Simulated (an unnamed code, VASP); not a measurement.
BaO6: VASP beside the unnamed code

```
Ba O
1.0
     4.82546    0.00000    0.00000
     0.00000    4.82546    0.00000
     0.00000    0.00000    4.82546
Ba O
1 6
Direct
  0.00000 0.00000 0.00000
  0.50000 0.50000 0.13543
  0.50000 0.50000 0.86457
  0.13543 0.50000 0.50000
  0.86457 0.50000 0.50000
  0.50000 0.13543 0.50000
  0.50000 0.86457 0.50000
```

Alike in both runs: functional PBE; k mesh 4 × 4 × 4; occupations gaussian, width 0.1 eV; no spin polarisation.

The unnamed code relaxed the structure, and its values are those at the end. VASP's run is a single point on that final structure, the one shown.

```csv
,VASP,unnamed code
version,VASP 6.6.1,unnamed code
potentials or method,"VASP PAW PBE potentials, release 64 (Ba_sv, O_h)","scalar-relativistic, plane waves, PAW"
plane-wave cutoff (eV),1340,420
valence electrons in the cell,46,46
```

```csv
,VASP,unnamed code,unnamed code less VASP
gap on the k mesh at the Fermi level (eV),none,none,-
pressure (GPa),-0.4,-0.4,+0.02
rms of the force components (eV/Å),0.015,0.002,-0.0138
```

A gap of «none» marks a metal or a gap that the smearing closes. With one functional, cell and mesh, what is left measures potentials, basis and numerics.

Neither program's run includes spin-orbit coupling.

How long it took:

|  | VASP | unnamed code |
| --- | --- | --- |
| wall time | not given | 19 s |
| run on | 1 core | 1 thread |
| processor | Intel Xeon 6975P-C (Granite Rapids) | Arm Neoverse V2 |
| launch command | `mpirun -np 1 vasp_std > vasp.out` | `dft run input.yaml --threads 1 --pin off --max-ram 2560MiB --backend cpu --events-out ev --progress --plain --runs-dir out` |

Each time is that of a single run on a host shared with other jobs, which can slow it. The unnamed code's time covers its whole relaxation, of 9 steps. The unnamed code was a development build. These times show the scale of the cost.
